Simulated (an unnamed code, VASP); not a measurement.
## One calculation of Cu, two programs

```xyz
8
Lattice="4.6548 0.0000 0.0000 0.0000 4.6548 0.0000 0.0000 0.0000 4.6548" Properties=species:S:1:pos:R:3 pbc="T T T"
Cu    4.6548    4.6548    0.0000
Cu    2.3274    2.3274    2.3274
Cu    1.1637    0.0000    2.3274
Cu    3.4911    0.0000    2.3274
Cu    2.3274    1.1637    0.0000
Cu    2.3274    3.4911    0.0000
Cu    0.0000    2.3274    1.1637
Cu    0.0000    2.3274    3.4911
```

Alike in both runs: functional revPBE; k mesh 6 × 6 × 6; occupations fermi-dirac, width 0.1 eV; no spin polarisation.

The unnamed code relaxed the structure, and its values are those at the end. VASP's run is a single point on that final structure, the one shown.

```csv
,VASP,unnamed code
version,VASP 6.6.1,unnamed code
potentials or method,"VASP PAW PBE potentials, release 64 (Cu)","plane waves (420 eV) with PAW, scalar-relativistic"
plane-wave cutoff (eV),520,420
valence electrons in the cell,88,152
```

The unnamed code gave:

```
pressure (GPa) : 0.0
```

**Question.** What did VASP give for the same quantities?

**Answer.** Pressure (GPa): 0.6.

VASP's potentials were made for PBE, not for revPBE. The functional is the same, so the differences come from potentials, cutoffs and numerics. VASP's potentials hold 88 valence electrons a cell and the unnamed code's 152, so a difference there can come from the potentials and not from the codes.

How long it took:

- unnamed code: 15 s of wall time on 4 threads of an Arm Neoverse V2, started by `dft run input.yaml --threads 4 --pin off --max-ram 8192MiB --backend cpu --events-out ev --progress --plain --runs-dir out`.

Each time is that of a single run on a host shared with other jobs, which can slow it. The unnamed code's time covers its whole relaxation, of 7 steps. The unnamed code was a development build.
